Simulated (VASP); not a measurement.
# GaSb (F-43m) in VASP: relaxation of cell and atoms with PBEsol

Aim: the relaxation of cell and atoms of GaSb with PBEsol.

All numbers are computed with VASP 6.6.1; they aren't measurements. Logs are shortened: lines on timing, memory, paths and dates and some standing lists are left out, and cuts for length are marked.

### 1 The cell of the first run

It takes space group F-43m (No. 216, cubic). The conventional cell has a = 6.118 Å, b = 6.118 Å, c = 6.118 Å, α = 90.00°, β = 90.00°, γ = 90.00°. Ga (site symmetry -43m) has 4 Sb at 2.65 Å within 3.5 Å. Sb (site symmetry -43m) has 4 Ga at 2.65 Å within 3.5 Å.

### 2 Relaxation of cell and atoms, PBEsol

INCAR

```
ALGO     = Normal         # electronic algorithm
EDIFF    = 1E-7           # SCF threshold, eV
EDIFFG   = -0.002         # ionic threshold
ENCUT    = 500            # plane-wave cutoff, eV
GGA      = PS             # functional
GGA_COMPAT= F            
IBRION   = 2              # ionic algorithm
ISIF     = 3              # what is computed and relaxed
ISMEAR   = -1             # smearing method
LASPH    = T              # aspherical terms in the spheres
LCHARG   = F              # write CHGCAR
LREAL    = F              # projectors in reciprocal space
LWAVE    = F              # write WAVECAR
NELM     = 120            # most SCF steps
NELMIN   = 4            
NSW      = 100            # ionic steps
PREC     = Accurate       # precision mode
SIGMA    = 0.1            # smearing width, eV
```

KPOINTS

```
k-points
0
Gamma
  10 10 10
```

POSCAR

```
GaSb
1.0
    3.0590000000      3.0590000000      0.0000000000
   -3.0590000000      3.0590000000      0.0000000000
    0.0000000000      3.0590000000      3.0590000000
Ga Sb
1 1
Direct
    0.0000000000      0.0000000000      0.0000000000
    0.7500000000      0.2500000000      0.5000000000
```

Potentials or basis: VASP PAW PBE potentials, release 64 (Ga_d, Sb).

Run with:

```sh
$ cat potpaw_PBE.64/Ga_d/POTCAR potpaw_PBE.64/Sb/POTCAR > POTCAR
$ mpirun -np 1 vasp_std > vasp.out
```

OUTCAR:

```text
EDIFF = 1E-7
   EDIFFG = -0.002
   ENCUT = 500
   GGA = PS
   IBRION = 2
   ISIF = 3
   ISMEAR = -1
   LASPH = T
   LREAL = F
   NELM = 120
   NELMIN = 4
   NSW = 100
   PREC = Accurate

 ion  position               nearest neighbor table
   1  0.000  0.000  0.000-   2 2.65   2 2.65   2 2.65   2 2.65
   2  0.750  0.250  0.500-   1 2.65   1 2.65   1 2.65   1 2.65

  LATTYP: Found a face centered cubic cell.
 ALAT       =     6.1180000000

  Lattice vectors:

 A1 = (   0.0000000000,   3.0590000000,   3.0590000000)
 A2 = (   3.0590000000,   0.0000000000,   3.0590000000)
 A3 = (   3.0590000000,   3.0590000000,   0.0000000000)

Analysis of symmetry for initial positions (statically):
=====================================================================
 Subroutine PRICEL returns:
 Original cell was already a primitive cell.

 Routine SETGRP: Setting up the symmetry group for a
 face centered cubic supercell.

 Subroutine GETGRP returns: Found 24 space group operations
 (whereof 24 operations were pure point group operations)
 out of a pool of 48 trial point group operations.

The static configuration has the point symmetry T_d .

Analysis of symmetry for dynamics (positions and initial velocities):
=====================================================================
 Subroutine PRICEL returns:
 Original cell was already a primitive cell.

 Routine SETGRP: Setting up the symmetry group for a
 face centered cubic supercell.

 Subroutine GETGRP returns: Found 24 space group operations
 (whereof 24 operations were pure point group operations)
 out of a pool of 48 trial point group operations.

The dynamic configuration has the point symmetry T_d .

 Subroutine INISYM returns: Found 24 space group operations
 (whereof 24 operations are pure point group operations),
 and found     1 'primitive' translations

----------------------------------------------------------------------------------------

                                     Primitive cell

  volume of cell :      57.2491

  direct lattice vectors                    reciprocal lattice vectors
     3.059000000  3.059000000  0.000000000     0.163452109  0.163452109 -0.163452109
    -3.059000000  3.059000000  0.000000000    -0.163452109  0.163452109 -0.163452109
     0.000000000  3.059000000  3.059000000     0.000000000  0.000000000  0.326904217

  length of vectors
     4.326079287  4.326079287  4.326079287     0.283107357  0.283107357  0.326904217

  position of ions in fractional coordinates (direct lattice)
[... 101 lines left out ...]
  Fermi-wavevector in a.u.,A,eV,Ry     =   1.113208  2.103657 16.860766  1.239231
  Thomas-Fermi vector in A             =   2.249790
   LORBIT       =      0    0 simple, 1 ext, 2 COOP (PROOUT), +10 PAW based schemes
   GGA     = PS    functional components
   LHFCALC =     F    Hartree Fock is set to
   AEXX    =    0.0000 exact exchange contribution
   IVDW    =     0    specifies the selected vdW correction
   LEPSILON=     F    determine dielectric tensor
   LRPA    =     F    only Hartree local field effects (RPA)
 conjugate gradient relaxation of ions
 non-spin polarized calculation
  energy-cutoff  :      500.00
  volume of cell :       57.25
 maximum number of plane-waves:      1470
   NGX = 15   NGY = 15   NGZ = 15

--------------------------------------- Ionic step        1  -------------------------------------------

 number of electron      17.9999986 magnetization

 Free energy of the ion-electron system (eV)
  ---------------------------------------------------
  ext. energy  EPLUGINS =         0.00000000
  ---------------------------------------------------
  free energy    TOTEN  =        -8.15421914 eV

  energy without entropy =       -8.15198977  energy(sigma->0) =       -8.15310446

------------------------ aborting loop because EDIFF is reached ----------------------------------------

  FORCE on cell =-STRESS in cart. coord.  units (eV):
  Direction    XX          YY          ZZ          XY          YZ          ZX
  --------------------------------------------------------------------------------------
  -------------------------------------------------------------------------------------
  Total       -0.0207308     -0.0207308     -0.0207308      0.0000000     -0.0000000      0.0000000
  in kB       -0.5801743     -0.5801743     -0.5801743      0.0000000     -0.0000000      0.0000000
  external PRESSURE =      -0.5801743 kB  Pullay stress =       0.0000000 kB
[... 59 lines left out ...]
--------------------------------------- Ionic step        3  -------------------------------------------

 number of electron      17.9999986 magnetization

 Free energy of the ion-electron system (eV)
  ---------------------------------------------------
  ext. energy  EPLUGINS =         0.00000000
  ---------------------------------------------------
  free energy    TOTEN  =        -8.15423217 eV

  energy without entropy =       -8.15201947  energy(sigma->0) =       -8.15312582

 E-fermi :   4.8823     XC(G=0):  -9.2721

 val. band max:        4.7418810901   @ k =   0.0000   0.0000   0.0000
 cond. band min:       5.0917491206   @ k =   0.5000   0.0000   0.0000
 fundamental gap:      0.3498680305
 Fermi energy:         4.8823186623

 k-point     1 :       0.0000    0.0000    0.0000
  band No.  band energies     occupation
      1     -10.2559      2.00000
      2     -10.2559      2.00000
      3     -10.2559      2.00000
      4     -10.2053      2.00000
      5     -10.2053      2.00000
      6      -6.7699      2.00000
      7       4.7413      1.60745
      8       4.7419      1.60576
      9       4.7419      1.60576
     10       4.7419      1.60575
     11       7.4998      0.00000
     12       7.4998      0.00000
     13       7.4998      0.00000
[... 354 lines left out ...]
  band No.  band energies     occupation
      1     -10.2934      2.00000
      2     -10.2385      2.00000
      3     -10.2362      2.00000
      4     -10.2109      2.00000
      5     -10.2044      2.00000
      6      -4.5277      2.00000
      7      -1.7603      2.00000
      8       1.1063      2.00000
      9       2.7264      2.00000
     10       6.2423      0.00000
     11       9.3692      0.00000
     12      10.4448      0.00000
     13      10.8281      0.00000

 [... further k-points ...]

------------------------ aborting loop because EDIFF is reached ----------------------------------------

  FORCE on cell =-STRESS in cart. coord.  units (eV):
  Direction    XX          YY          ZZ          XY          YZ          ZX
  --------------------------------------------------------------------------------------
  -------------------------------------------------------------------------------------
  Total       -0.0030709     -0.0030709     -0.0030709      0.0000000      0.0000000      0.0000000
  in kB       -0.0860443     -0.0860443     -0.0860443      0.0000000      0.0000000      0.0000000
  external PRESSURE =      -0.0860443 kB  Pullay stress =       0.0000000 kB
[... 17 lines left out ...]
  FREE ENERGIE OF THE ION-ELECTRON SYSTEM (eV)
  ---------------------------------------------------
  free  energy   TOTEN  =        -8.1542321687 eV

  energy  without entropy=       -8.1520194708  energy(sigma->0) =       -8.15312582

 reached required accuracy - stopping structural energy minimisation
```

CONTCAR:

```text
GaSb
   1.00000000000000
     3.0578049930570361    3.0578049930570361    0.0000000000000000
    -3.0578049930570361    3.0578049930570361   -0.0000000000000000
    -0.0000000000000000    3.0578049930570361    3.0578049930570361
  Ga              Sb
     1     1
Direct
     0.0000000000000000    0.0000000000000000    1.0000000000000000
     0.7500000000000000    0.2500000000000000    0.5000000000000000

  0.00000000E+00  0.00000000E+00  0.00000000E+00
  0.00000000E+00  0.00000000E+00  0.00000000E+00
```

It took 29 s on 1 thread of Intel Xeon 8481C, shared host; peak memory 0.2 GiB.

Results:

- Free energy: -8.1542 eV
- Relaxed volume: 28.59 Å³/atom
- Relaxed cell: a = 4.324 Å, b = 4.324 Å, c = 4.324 Å, α = 60.00°, β = 60.00°, γ = 90.00°
- Space group after relaxing (to 0.1 Å): F-43m (No. 216)
- Energy gained by relaxing: 0.0 meV/atom
- Ionic steps: 3
- Pressure after relaxing: 0.0 GPa
- Band gap on the k mesh: zero (filled and empty bands touch)

Final structure:
```yaml
crystal:
  lattice:
    - [3.05780, 3.05780, 0.00000]
    - [-3.05780, 3.05780, 0.00000]
    - [0.00000, 3.05780, 3.05780]
  atoms:
    - { symbol: Ga, position: [0.00000, 0.00000, 0.00000] }
    - { symbol: Sb, position: [0.75000, 0.25000, 0.50000] }
```

Caveat: semilocal functionals underestimate gaps, and a narrow one can read as zero; the PAW data sets were made with another functional, which shifts forces and pressure a little; spin-orbit coupling is left out, which moves the levels of the heavy elements.

The gap in the log of VASP goes by the Fermi energy; the results here count the filled bands.